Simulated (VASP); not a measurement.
# Be3Sn (Pm-3m) in VASP: a series of runs

Be3Sn is run at these levels: PBE; tasks: single point.

Program: VASP 6.6.1. These are calculated values, not measurements. Logs are shortened: lines on timing, memory, paths and dates and some standing lists are left out, and cuts for length are marked.

**1. The cell of the first run**

It takes space group Pm-3m (No. 221, cubic). Conventional cell: a = 3.732 Å, b = 3.732 Å, c = 3.732 Å, α = 90.00°, β = 90.00°, γ = 90.00°. Be (site symmetry 4/mmm) has 8 Be at 2.64 Å and 4 Sn at 2.64 Å within 3.5 Å. Sn (site symmetry m-3m) has 12 Be at 2.64 Å within 3.5 Å.

The cell was generated, and may not be a known phase.

**2. Single point, PBE**

INCAR reads:

```
PREC = Accurate
ENCUT = 600
EDIFF = 1E-6
ISMEAR = 0
SIGMA = 0.1
LREAL = F
LASPH = T
NELM = 120
ALGO = Normal
ISIF = 2
LWAVE = F
LCHARG = T
GGA = PE
LELF = T
LVHAR = T
NBANDS = 18
GGA_COMPAT = F
```

KPOINTS reads:

```
Automatic mesh
0
Gamma
  12 12 12
```

POSCAR reads:

```
Be3Sn
1.0
    3.7323065301      0.0000000000      0.0000000000
    0.0000000000      3.7323065301      0.0000000000
    0.0000000000      0.0000000000      3.7323065301
Be Sn
3 1
Direct
    0.0000000000      0.5000000000      0.5000000000
    0.5000000000      0.0000000000      0.5000000000
    0.5000000000      0.5000000000      0.0000000000
    0.0000000000      0.0000000000      0.0000000000
```

Potentials or basis: VASP PAW PBE potentials, release 64 (Be, Sn_d).

Launch:

```console
> cat potpaw_PBE.64/Be/POTCAR potpaw_PBE.64/Sn_d/POTCAR > POTCAR
> mpirun -np 1 vasp_std > vasp.out
```

OUTCAR:

```text
PREC = Accurate
   ENCUT = 600
   EDIFF = 1E-6
   ISMEAR = 0
   LREAL = F
   LASPH = T
   NELM = 120
   ISIF = 2
   GGA = PE

 ion  position               nearest neighbor table
   1  0.000  0.500  0.500-   4 2.64   4 2.64   4 2.64   4 2.64
   2  0.500  0.000  0.500-   4 2.64   4 2.64   4 2.64   4 2.64
   3  0.500  0.500  0.000-   4 2.64   4 2.64   4 2.64   4 2.64
   4  0.000  0.000  0.000-   1 2.64   2 2.64   3 2.64   1 2.64   2 2.64   1 2.64   3 2.64   1 2.64
                             2 2.64   3 2.64   2 2.64   3 2.64

  LATTYP: Found a simple cubic cell.
 ALAT       =     3.7323065301

  Lattice vectors:

 A1 = (   3.7323065301,   0.0000000000,   0.0000000000)
 A2 = (   0.0000000000,   3.7323065301,   0.0000000000)
 A3 = (   0.0000000000,   0.0000000000,   3.7323065301)

Analysis of symmetry for initial positions (statically):
=====================================================================
 Subroutine PRICEL returns:
 Original cell was already a primitive cell.

 Routine SETGRP: Setting up the symmetry group for a
 simple cubic supercell.

 Subroutine GETGRP returns: Found 48 space group operations
 (whereof 48 operations were pure point group operations)
 out of a pool of 48 trial point group operations.

The static configuration has the point symmetry O_h .

Analysis of symmetry for dynamics (positions and initial velocities):
=====================================================================
 Subroutine PRICEL returns:
 Original cell was already a primitive cell.

 Routine SETGRP: Setting up the symmetry group for a
 simple cubic supercell.

 Subroutine GETGRP returns: Found 48 space group operations
 (whereof 48 operations were pure point group operations)
 out of a pool of 48 trial point group operations.

The dynamic configuration has the point symmetry O_h .

 Subroutine INISYM returns: Found 48 space group operations
 (whereof 48 operations are pure point group operations),
 and found     1 'primitive' translations

----------------------------------------------------------------------------------------

                                     Primitive cell

  volume of cell :      51.9914

  direct lattice vectors                    reciprocal lattice vectors
     3.732306530  0.000000000  0.000000000     0.267930834  0.000000000  0.000000000
     0.000000000  3.732306530  0.000000000     0.000000000  0.267930834  0.000000000
     0.000000000  0.000000000  3.732306530     0.000000000  0.000000000  0.267930834

  length of vectors
     3.732306530  3.732306530  3.732306530     0.267930834  0.267930834  0.267930834

  position of ions in fractional coordinates (direct lattice)
     0.000000000  0.500000000  0.500000000
     0.500000000  0.000000000  0.500000000
     0.500000000  0.500000000  0.000000000
     0.000000000  0.000000000  0.000000000

  ion indices of the primitive-cell ions
   primitive index   ion index
                 1           1
                 2           2
                 3           3
                 4           4

----------------------------------------------------------------------------------------

 KPOINTS: Automatic mesh

Automatic generation of k-mesh.
 Grid dimensions read from file:
 generate k-points for:   12   12   12

 Generating k-lattice:

  Cartesian coordinates                     Fractional coordinates (reciprocal lattice)
     0.022327569  0.000000000  0.000000000     0.083333333  0.000000000  0.000000000
     0.000000000  0.022327569  0.000000000     0.000000000  0.083333333  0.000000000
     0.000000000  0.000000000  0.022327569     0.000000000  0.000000000  0.083333333

  Length of vectors
     0.022327569  0.022327569  0.022327569

  Shift w.r.t. Gamma in fractional coordinates (k-lattice)
     0.000000000  0.000000000  0.000000000

 Subroutine IBZKPT returns following result:
 ===========================================

 Found     84 irreducible k-points:

 Following reciprocal coordinates:
            Coordinates               Weight
  0.000000  0.000000  0.000000      1.000000
  0.083333  0.000000  0.000000      6.000000
  0.166667  0.000000  0.000000      6.000000
  0.250000  0.000000  0.000000      6.000000
  0.333333  0.000000  0.000000      6.000000
  0.416667  0.000000  0.000000      6.000000
[... 16 lines left out ...]
  0.333333  0.333333  0.000000     12.000000
  0.416667  0.333333  0.000000     24.000000
 [... further k-points ...]
   k-points           NKPTS =     84   k-points in BZ     NKDIM =     84   number of bands    NBANDS=     18
   number of dos      NEDOS =    301   number of ions     NIONS =      4
   total plane-waves  NPLWV =  27000
   dimension x,y,z NGX =    30 NGY =   30 NGZ =   30
   dimension x,y,z NGXF=    60 NGYF=   60 NGZF=   60
   ions per type =               3   1
   NGX,Y,Z   is equivalent  to a cutoff of  13.36, 13.36, 13.36 a.u.
   NGXF,Y,Z  is equivalent  to a cutoff of  26.73, 26.73, 26.73 a.u.
 SYSTEM =  unknown system
   PREC   = accura    normal or accurate (medium, high low for compatibility)
   ISTART =      0    job   : 0-new  1-cont  2-samecut
   ICHARG =      2    charge: 1-file 2-atom 10-const
   ISPIN  =      1    spin polarized calculation?
   LNONCOLLINEAR =      F non collinear calculations
   LSORBIT =      F    spin-orbit coupling
   LASPH  =      T    aspherical Exc in radial PAW
   ENCUT  =  600.0 eV  44.10 Ry    6.64 a.u.   7.45  7.45  7.45*2*pi/ulx,y,z
   NELM   =    120;   NELMIN=  2; NELMDL= -5     # of ELM steps
   EDIFF  = 0.1E-05   stopping-criterion for ELM
   LREAL  =      F    real-space projection
   EDIFFG = 0.1E-04   stopping-criterion for IOM
   NSW    =      0    number of steps for IOM
   IBRION =     -1    ionic relax: 0-MD 1-quasi-New 2-CG
   NFREE  =      0    steps in history (QN), initial steepest desc. (CG)
   ISIF   =      2    stress and relaxation
   ISYM   =      2    0-nonsym 1-usesym 2-fastsym
   POTIM  = 0.5000    time-step for ionic-motion
   TEBEG  =    0.0;   TEEND  =   0.0 temperature during run
   PSTRESS=    0.0 pullay stress
   NELECT =      20.0000    total number of electrons
   NUPDOWN=      -1.0000    fix difference up-down
   EMIN   =  10.00;   EMAX   =-10.00  energy-range for DOS
   EFERMI =   0.00;   METHOD = LEGACY
   ISMEAR =     0;   SIGMA  =   0.10  broadening in eV -4-tet -1-fermi 0-gaus
   EFERMI_NEDOS =   21; number of points for ismear=-14 and -15
   IALGO  =     38    algorithm
   IMIX   =      4    mixing-type and parameters
     AMIX     =   0.40;   BMIX     =  1.00
     AMIX_MAG =   1.60;   BMIX_MAG =  1.00
  volume/ion in A,a.u.               =      13.00        87.71
  Fermi-wavevector in a.u.,A,eV,Ry     =   1.190623  2.249951 19.287383  1.417583
  Thomas-Fermi vector in A             =   2.326703
   LORBIT       =      0    0 simple, 1 ext, 2 COOP (PROOUT), +10 PAW based schemes
   GGA     = PE    functional components
   LHFCALC =     F    Hartree Fock is set to
   AEXX    =    0.0000 exact exchange contribution
   IVDW    =     0    specifies the selected vdW correction
   LEPSILON=     F    determine dielectric tensor
   LRPA    =     F    only Hartree local field effects (RPA)
 non-spin polarized calculation
 Gauss-broadening in eV      SIGMA  =   0.10
  energy-cutoff  :      600.00
  volume of cell :       51.99
 maximum number of plane-waves:      1765
 NGX is ok and might be reduce to    30

 number of electron      19.9999997 magnetization

 Free energy of the ion-electron system (eV)
  ---------------------------------------------------
  ext. energy  EPLUGINS =         0.00000000
  ---------------------------------------------------
  free energy    TOTEN  =       -12.76038931 eV

  energy without entropy =      -12.75108095  energy(sigma->0) =      -12.75573513

 E-fermi :   7.9216     XC(G=0): -10.5231

 val. band max:        7.9188891659   @ k =   0.3333   0.3333   0.2500
 cond. band min:       7.9355679927   @ k =   0.5000   0.3333   0.0833
 fundamental gap:      0.0166788268
 Fermi energy:         7.9216160018

 k-point     1 :       0.0000    0.0000    0.0000
  band No.  band energies     occupation
      1     -13.7457      2.00000
      2     -13.7457      2.00000
      3     -13.6779      2.00000
      4     -13.6779      2.00000
      5     -13.6779      2.00000
      6      -3.9388      2.00000
[... 10 lines left out ...]
     17      14.6895      0.00000
     18      14.6895      0.00000

 k-point     2 :       0.0833    0.0000    0.0000
  band No.  band energies     occupation
      1     -13.7457      2.00000
      2     -13.7412      2.00000
      3     -13.6798      2.00000
      4     -13.6798      2.00000
      5     -13.6778      2.00000
      6      -3.8747      2.00000
[... 10 lines left out ...]
     17      14.4403      0.00000
     18      14.4403      0.00000

 k-point     3 :       0.1667    0.0000    0.0000
  band No.  band energies     occupation
      1     -13.7456      2.00000
      2     -13.7290      2.00000
      3     -13.6849      2.00000
      4     -13.6849      2.00000
      5     -13.6775      2.00000
      6      -3.6839      2.00000
[... 10 lines left out ...]
     17      14.3235      0.00000
     18      14.3235      0.00000

 k-point     4 :       0.2500    0.0000    0.0000
  band No.  band energies     occupation
      1     -13.7455      2.00000
      2     -13.7123      2.00000
      3     -13.6919      2.00000
      4     -13.6919      2.00000
      5     -13.6770      2.00000
      6      -3.3735      2.00000
[... 10 lines left out ...]
     17      14.5779      0.00000
     18      14.5779      0.00000

 k-point     5 :       0.3333    0.0000    0.0000
  band No.  band energies     occupation
      1     -13.7453      2.00000
      2     -13.6988      2.00000
      3     -13.6988      2.00000
      4     -13.6955      2.00000
      5     -13.6765      2.00000
      6      -2.9648      2.00000
[... 10 lines left out ...]
     17      15.0526      0.00000
     18      15.0526      0.00000

 k-point     6 :       0.4167    0.0000    0.0000
  band No.  band energies     occupation
      1     -13.7452      2.00000
      2     -13.7038      2.00000
      3     -13.7038      2.00000
      4     -13.6833      2.00000
      5     -13.6761      2.00000
      6      -2.5293      2.00000
[... 10 lines left out ...]
     17      15.6755      0.00000
     18      16.4407      0.00000

 k-point     7 :       0.5000    0.0000    0.0000
  band No.  band energies     occupation
      1     -13.7452      2.00000
      2     -13.7057      2.00000
      3     -13.7057      2.00000
      4     -13.6788      2.00000
      5     -13.6760      2.00000
      6      -2.3003      2.00000
[... 10 lines left out ...]
     17      16.2071      0.00000
     18      16.8398      0.00000

 k-point     8 :       0.0833    0.0833    0.0000
  band No.  band energies     occupation
      1     -13.7434      2.00000
      2     -13.7389      2.00000
      3     -13.6817      2.00000
      4     -13.6798      2.00000
      5     -13.6796      2.00000
      6      -3.8105      2.00000
[... 10 lines left out ...]
     17      14.0977      0.00000
     18      14.7273      0.00000
[... 229 lines left out ...]
     17      13.5565      0.00000
     18      15.4417      0.00000

 k-point    20 :       0.3333    0.2500    0.0000
  band No.  band energies     occupation
      1     -13.7256      2.00000
      2     -13.7125      2.00000
      3     -13.6974      2.00000
      4     -13.6899      2.00000
      5     -13.6798      2.00000
      6      -2.3882      2.00000
[... 10 lines left out ...]
     17      14.8107      0.00000
     18      15.5778      0.00000

 k-point    21 :       0.4167    0.2500    0.0000
  band No.  band energies     occupation
      1     -13.7243      2.00000
      2     -13.7175      2.00000
      3     -13.7023      2.00000
      4     -13.6894      2.00000
      5     -13.6683      2.00000
      6      -1.9452      2.00000
[... 10 lines left out ...]
     17      14.6527      0.00000
     18      15.1236      0.00000

 k-point    22 :       0.5000    0.2500    0.0000
  band No.  band energies     occupation
      1     -13.7239      2.00000
      2     -13.7193      2.00000
      3     -13.7041      2.00000
      4     -13.6893      2.00000
      5     -13.6640      2.00000
      6      -1.7107      2.00000
[... 10 lines left out ...]
     17      14.3539      0.00000
     18      15.0227      0.00000

 k-point    23 :       0.3333    0.3333    0.0000
  band No.  band energies     occupation
      1     -13.7202      2.00000
      2     -13.7193      2.00000
      3     -13.6969      2.00000
      4     -13.6964      2.00000
      5     -13.6674      2.00000
      6      -1.9695      2.00000
[... 10 lines left out ...]
     17      14.8747      0.00000
     18      15.1253      0.00000

 k-point    24 :       0.4167    0.3333    0.0000
  band No.  band energies     occupation
      1     -13.7243      2.00000
      2     -13.7176      2.00000
      3     -13.7015      2.00000
      4     -13.6961      2.00000
      5     -13.6570      2.00000
      6      -1.5203      2.00000
[... 10 lines left out ...]
     17      14.5870      0.00000
     18      15.7811      0.00000

 [... further k-points ...]

------------------------ aborting loop because EDIFF is reached ----------------------------------------

  FORCE on cell =-STRESS in cart. coord.  units (eV):
  Direction    XX          YY          ZZ          XY          YZ          ZX
  --------------------------------------------------------------------------------------
  -------------------------------------------------------------------------------------
  Total        0.0017958      0.0017958      0.0017958     -0.0000000      0.0000000      0.0000000
  in kB        0.0553387      0.0553387      0.0553387     -0.0000000      0.0000000      0.0000000
  external PRESSURE =       0.0553387 kB  Pullay stress =       0.0000000 kB

 VOLUME and BASIS-vectors are now :
 -----------------------------------------------------------------------------
  energy-cutoff  :      600.00
  volume of cell :       51.99
      direct lattice vectors                 reciprocal lattice vectors
     3.732306530  0.000000000  0.000000000     0.267930834  0.000000000  0.000000000
     0.000000000  3.732306530  0.000000000     0.000000000  0.267930834  0.000000000
     0.000000000  0.000000000  3.732306530     0.000000000  0.000000000  0.267930834

 POSITION                                       TOTAL-FORCE (eV/Angst)
 -----------------------------------------------------------------------------------
      0.00000      1.86615      1.86615         0.000000      0.000000      0.000000
      1.86615      0.00000      1.86615         0.000000      0.000000      0.000000
      1.86615      1.86615      0.00000         0.000000      0.000000      0.000000
      0.00000      0.00000      0.00000         0.000000      0.000000      0.000000
 -----------------------------------------------------------------------------------
    total drift:                                0.000000     -0.000000     -0.000000

  FREE ENERGIE OF THE ION-ELECTRON SYSTEM (eV)
  ---------------------------------------------------
  free  energy   TOTEN  =       -12.7603893116 eV

  energy  without entropy=      -12.7510809530  energy(sigma->0) =      -12.75573513
```

Wall time 74 s (1 thread of Intel Xeon 8481C, shared host); peak memory 0.23 GiB.

What came out:

| Item | Value |
| --- | --- |
| Free energy | -12.7604 eV |
| Pressure | 0.0 GPa |
| Band gap on the k mesh | zero (bands 10 and 11 overlap by 4.03 eV) |

Levels at points of the mesh, in eV from the Fermi level:
```csv
k point,band 7,band 8,band 9,band 10,band 11,band 12,band 13,band 14
"(0.00, 0.00, 0.00)",-3.02,-3.02,-3.02,0.02,1.24,1.24,5.15,5.15
"(0.50, 0.00, 0.00)",-8.10,-0.57,-0.57,0.29,0.29,1.61,1.86,3.08
"(0.50, 0.50, 0.00)",-6.30,-6.30,-5.01,2.43,2.58,2.58,2.82,3.80
"(0.50, 0.50, 0.50)",-5.23,-5.23,-5.23,-3.76,-1.60,-1.60,-1.60,9.78
```

Caveat: spin-orbit coupling is left out, which moves the levels of the heavy elements.

**3. Single point, PBE**

This run uses another cell than the first one, of 12.95 Å³/atom.

INCAR reads:

```
ALGO = Normal
EDIFF = 1E-6
ENCUT = 600
GGA = PE
GGA_COMPAT = F
ISIF = 2
ISMEAR = 0
LASPH = T
LCHARG = F
LREAL = F
LWAVE = F
NBANDS = 18
NELM = 120
PREC = Accurate
SIGMA = 0.1
```

KPOINTS reads:

```
k-points
0
Gamma
  6 6 6
```

POSCAR reads:

```
Be3Sn
1.0
    3.7281444285      0.0000000000      0.0000000000
    0.0000000000      3.7281444285      0.0000000000
    0.0000000000      0.0000000000      3.7281444285
Be Sn
3 1
Direct
    0.0000000000      0.5000000000      0.5000000000
    0.5000000000      0.0000000000      0.5000000000
    0.5000000000      0.5000000000      0.0000000000
    0.0000000000      0.0000000000      0.0000000000
```

Potentials or basis: VASP PAW PBE potentials, release 64 (Be, Sn_d).

Launch:

```console
> cat potpaw_PBE.64/Be/POTCAR potpaw_PBE.64/Sn_d/POTCAR > POTCAR
> mpirun -np 1 vasp_std > vasp.out
```

Wall time 16 s (1 thread of Intel Xeon 8481C, shared host); peak memory 0.17 GiB.

It converged, with:

* Free energy: -12.7198 eV
* Pressure: 0.0 GPa
* Band gap on the k mesh: zero (bands 10 and 11 overlap by 4.05 eV)

Levels at points of the mesh, in eV from the Fermi level:
```csv
k point,band 8,band 9,band 10,band 11,band 12,band 13
"(0.00, 0.00, 0.00)",-2.96,-2.96,0.09,1.32,1.32,5.23
"(0.50, 0.00, 0.00)",-0.51,-0.51,0.35,0.35,1.68,1.92
"(0.50, 0.50, 0.00)",-6.25,-4.97,2.51,2.65,2.65,2.88
"(0.50, 0.50, 0.50)",-5.17,-5.17,-3.72,-1.53,-1.53,-1.53
```

Caveat: spin-orbit coupling is left out, which moves the levels of the heavy elements.

The gap in the log of VASP goes by the Fermi energy; the results here count the filled bands.